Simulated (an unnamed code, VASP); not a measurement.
Two plane-wave programs on Hf

Contents of INCAR:

```
PREC = Accurate ; ENCUT = 520
EDIFF = 1E-6 ; ISMEAR = -1
SIGMA = 0.1 ; LREAL = False
LASPH = True ; NELM = 100
ALGO = Normal ; ISIF = 2
LWAVE = False ; LCHARG = False
GGA = PE ; NBANDS = 17
```

File KPOINTS:

```
regular mesh
0
Gamma
  19 19 10
```

The input POSCAR:

```
Hf
1.0
    3.1166666856      0.0000000000      0.0000000000
   -1.5583333428      2.6991125248      0.0000000000
    0.0000000000      0.0000000000      4.9347421878
Hf
2
Direct
    0.3333333333      0.6666666667      0.2500000000
    0.6666666667      0.3333333333      0.7500000000
```

Input for the unnamed code:

```yaml
crystal:
  lattice:
    - [3.1166666856, 0.0, 0.0]
    - [-1.5583333428, 2.6991125248, 0.0]
    - [0.0, 0.0, 4.9347421878]
  atoms:
    - { symbol: Hf, position: [0.3333333333, 0.6666666667, 0.25] }
    - { symbol: Hf, position: [0.6666666667, 0.3333333333, 0.75] }
hamiltonian:
  xc: pbe
  pseudopotentials:
    kind: paw
    paw:
      Hf: "pseudopotentials/Hf.paw"
basis:
  ecutwfc: 420
  fft_grid_basis: typed
kpoints:
  mp_grid: { grid: [19, 19, 10], shift: [0, 0, 0] }
magnetization:
  spin_polarized: false
scf:
  occupations: { method: fermi_dirac, width: 0.1 }
output:
  stress: true
```

Alike in both runs: task single point; functional PBE; k mesh 19 × 19 × 10; occupations fermi-dirac, width 0.1 eV; no spin polarisation.

|  | VASP | unnamed code |
| --- | --- | --- |
| version | VASP 6.6.1 | unnamed code |
| potentials or method | VASP PAW PBE potentials, release 64 (Hf_pv) | plane waves (420 eV) with PAW, scalar-relativistic |
| plane-wave cutoff (eV) | 520 | 420 |
| valence electrons in the cell | 20 | 52 |

VASP gave:

* pressure (GPa): 9.7
* traceless stress, the component that is largest in VASP (GPa): 0.22

Problem. What did the unnamed code give for the same quantities?

Solution. Pressure (GPa): 10.2; traceless stress, the component that is largest in VASP (GPa): 0.31.

VASP's potentials hold 20 valence electrons a cell and the unnamed code's 52, so a difference there can come from the potentials and not from the codes.

Neither program's run includes spin-orbit coupling.
